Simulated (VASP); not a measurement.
La2Hf2O: relaxation of cell and atoms with PBE

The system is La2Hf2O.

```
CELL_PARAMETERS angstrom
4.54829 0.00000 0.00000
0.00000 4.54829 0.00000
0.00000 0.00000 5.42138
ATOMIC_POSITIONS crystal
La 0.00000 0.00000 0.00000
La 0.50000 0.50000 0.00000
Hf 0.00000 0.50000 0.50000
Hf 0.50000 0.00000 0.50000
O 0.50000 0.50000 0.50000
```

The cell was generated, and may not be a known phase.

```yaml
Program: VASP 6.6.1
Task: relaxation of cell and atoms
Functional: PBE
Potentials_or_basis: VASP PAW PBE potentials, release 64 (La, Hf_pv, O)
Cutoff: 600 eV
k_mesh: 8 × 8 × 8
Occupations: gaussian, width 0.1 eV
Spin: no spin polarisation
Dipole_correction: no
Further_INCAR_settings: ALGO = Normal; EDIFF = 1e-06; IBRION = 2; EDIFFG = -0.01; NSW = 100; ISIF = 3
```

```yaml
Relaxed_volume: 22.20 Å³/atom
Relaxed_cell: a = 4.525 Å, b = 4.525 Å, c = 5.420 Å, α = 90.00°, β = 90.00°, γ = 90.00°
Space_group_after_relaxing_to_0.1_Å: P4/mmm (No. 123)
Energy_gained_by_relaxing: 0.7 meV/atom
Ionic_steps: 5
Pressure_after_relaxing: 0.0 GPa
Band_gap_on_the_k_mesh: zero (bands 24 and 25 overlap by 1.23 eV)
```

Step by step:
| step | energy change (eV) | largest force (eV/Å) | pressure (GPa) | volume (Å³) |
| --- | --- | --- | --- | --- |
| 1 | 0.0000 | 0.0000 | -0.84 | 112.15 |
| 2 | -0.0023 | 0.0000 | 0.54 | 110.25 |
| 3 | -0.0034 | 0.0000 | 0.03 | 110.94 |
| 4 | -0.0035 | 0.0000 | 0.02 | 110.96 |
| 5 | -0.0036 | 0.0000 | 0.00 | 110.99 |

Final structure:
```xyz
5
Lattice="4.5252 0.0000 0.0000 0.0000 4.5252 0.0000 0.0000 0.0000 5.4200" Properties=species:S:1:pos:R:3 pbc="T T T"
La    0.0000    0.0000    0.0000
La    2.2626    2.2626    0.0000
Hf    0.0000    2.2626    2.7100
Hf    2.2626    0.0000    2.7100
O     2.2626    2.2626    2.7100
```

Levels at points of the mesh, in eV from the Fermi level:
```csv
k point,band 21,band 22,band 23,band 24,band 25,band 26,band 27,band 28
"(0.00, 0.00, 0.00)",-2.13,-1.99,-1.99,-1.87,0.10,1.68,1.87,1.93
"(0.50, 0.00, 0.00)",-0.81,-0.77,-0.49,-0.47,0.12,0.16,0.69,1.52
"(0.50, 0.50, 0.00)",-0.94,-0.80,-0.80,-0.21,0.14,0.45,0.54,0.54
"(0.00, 0.00, 0.50)",-1.76,-1.38,-0.75,-0.19,-0.19,0.10,0.22,0.36
"(0.50, 0.00, 0.50)",-0.71,-0.45,-0.36,0.11,0.20,0.60,0.91,1.11
"(0.50, 0.50, 0.50)",-1.76,-0.32,0.53,0.53,0.79,0.87,1.54,1.54
```

Wall time 8.4 min on 1 thread of Intel(R) Xeon(R) 6975P-C (Granite Rapids), with other jobs on the host, peak memory 0.48 GiB.

Caveat: spin-orbit coupling is left out, which moves the levels of the heavy elements.
